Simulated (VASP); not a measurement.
Set up this calculation in VASP 6.6.1, as the native input.

```
Task                   : single point
Functional             : PBE
Potentials or basis    : VASP PAW PBE potentials, release 64 (Sb)
Cutoff                 : 400 eV
k mesh                 : 9 × 9 × 1
Occupations            : gaussian, width 0.02 eV
Spin                   : no spin polarisation
Dipole correction      : yes
Further INCAR settings : ALGO = Normal; EDIFF = 1e-06; NBANDS = 12; NELMDL = -8
```

The structure of Sb lies in POSCAR:

```
Sb
1.0
    4.0683412780      0.0000000000      0.0000000000
   -2.0341706390      3.5232868980      0.0000000000
    0.0000000000      0.0000000000     23.3001144660
Sb
2
Direct
    0.3333333333      0.6666666667      0.5354087795
    0.0000000000      0.0000000000      0.4645912205
```

One way to write it, as run:

INCAR

```
PREC     = Accurate       # precision mode
ENCUT    = 400            # plane-wave cutoff, eV
EDIFF    = 1E-6           # SCF threshold, eV
ISMEAR   = 0              # smearing method
SIGMA    = 0.02           # smearing width, eV
LREAL    = F              # projectors in reciprocal space
LASPH    = T              # aspherical terms in the spheres
NELM     = 120            # most SCF steps
ALGO     = Normal         # electronic algorithm
ISIF     = 2              # what is computed and relaxed
LWAVE    = F              # write WAVECAR
LCHARG   = F              # write CHGCAR
LDIPOL   = T            
IDIPOL   = 3            
DIPOL    = 0.5 0.5 0.500
GGA      = PE             # functional
NBANDS   = 12             # bands
GGA_COMPAT= F            
NELMDL   = -8
```

KPOINTS

```
Automatic mesh
0
Gamma
  9 9 1
```

Potentials or basis: VASP PAW PBE potentials, release 64 (Sb).

Command:

```bash
$ cat potpaw_PBE.64/Sb/POTCAR > POTCAR
$ mpirun -np 1 vasp_std > vasp.out
```

It gave:

```
Largest force          : 0.118 eV/Å
Band gap on the k mesh : 1.19 eV (least direct gap 1.64 eV)
```

Caveat: spin-orbit coupling is left out, which moves the levels of the heavy elements.

It took 52 s on 1 thread of Intel Xeon 8481C (shared host), peak memory 0.33 GiB.
